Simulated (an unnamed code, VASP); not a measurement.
**One calculation of Nb, two programs**

```xyz
3
Lattice="5.0923 0.0000 0.0000 -2.5462 4.4101 0.0000 0.0000 0.0000 2.8029" Properties=species:S:1:pos:R:3 pbc="T T T"
Nb    2.5462    4.4101    0.0000
Nb    0.0000    2.9401    1.4015
Nb    2.5462    1.4700    1.4015
```

Alike in both runs: task single point; functional revPBE; k mesh 9 × 9 × 13; occupations fermi-dirac, width 0.1 eV; no spin polarisation.

```csv
,VASP,unnamed code
version,VASP 6.6.1,unnamed code
potentials or method,"VASP PAW PBE potentials, release 64 (Nb_sv)","plane waves (420 eV) with PAW, scalar-relativistic"
plane-wave cutoff (eV),520,420
valence electrons in the cell,39,39
```

|  | VASP | unnamed code | unnamed code less VASP |
| --- | --- | --- | --- |
| pressure (GPa) | -14.6 | -14.4 | +0.25 |
| traceless stress, the component that is largest in VASP (GPa) | -1.67 | -1.70 | -0.031 |

VASP's potentials were made for PBE, not for revPBE.

Cost of the runs:

- unnamed code: 2.6 s of wall time on 2 threads of an Arm Neoverse V1, started by `dft run input.yaml --threads 2 --pin off --max-ram 5120MiB --backend cpu --events-out ev --progress --plain --runs-dir out`.

Each time is that of a single run on a shared host, so it is rough. A time includes anything else that the run computed. The unnamed code was a development build. These times show the scale of the cost.
